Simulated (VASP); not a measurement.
Wanted: the native input for a VASP 6.6.1 run.

| Item | Value |
| --- | --- |
| Task | single point |
| Functional | PBE |
| Potentials or basis | VASP PAW PBE potentials, release 64 (Hf_pv, Cl) |
| Cutoff | 500 eV |
| k mesh | 3 × 3 × 4 |
| Occupations | gaussian, width 0.2 eV |
| Spin | no spin polarisation |
| Dipole correction | no |
| Further INCAR settings | ALGO = Normal; EDIFF = 1e-06; NBANDS = 41 |

The structure of Hf5Cl2 lies in POSCAR:

```
Hf5Cl2
1.0
    7.2171189043      0.0000000000      0.0000000000
    0.0000000000      7.2171189043      0.0000000000
    0.0000000000      0.0000000000      3.0934073547
Hf Cl
5 2
Direct
    0.2871742230      0.2871742230      0.0000000000
    0.7128257770      0.7128257770      0.0000000000
    0.7128257770      0.2871742230      0.0000000000
    0.2871742230      0.7128257770      0.0000000000
    0.0000000000      0.0000000000      0.0000000000
    0.0000000000      0.5000000000      0.0000000000
    0.5000000000      0.0000000000      0.0000000000
```

The cell was generated, and may not be a known phase.

One way to write it, as run:

INCAR

```
  ALGO = Normal
  EDIFF = 1E-6
  ENCUT = 500
  GGA = PE
  GGA_COMPAT = F
  ISIF = 2
  ISMEAR = 0
  LASPH = T
  LCHARG = F
  LREAL = F
  LWAVE = F
  NBANDS = 41
  NELM = 120
  PREC = Accurate
  SIGMA = 0.2
```

KPOINTS

```
k-points
0
Gamma
  3 3 4
```

Potentials or basis: VASP PAW PBE potentials, release 64 (Hf_pv, Cl).

The run is started by

```sh
$ cat potpaw_PBE.64/Hf_pv/POTCAR potpaw_PBE.64/Cl/POTCAR > POTCAR
$ mpirun -np 1 vasp_std > vasp.out
```

It gave:

The pressure is -0.5 GPa. The largest force is 0.043 eV/Å and the band gap on the k mesh is zero (bands 32 and 33 overlap by 0.55 eV).

Caveat: the k points lie up to 0.51 Å⁻¹ apart, too coarse for converged energies and pressures of a metal; spin-orbit coupling is left out, which moves the levels of the heavy elements.

Wall time 81 s on 1 thread of Intel Xeon 8481C, on a shared host, peak memory 0.26 GiB.
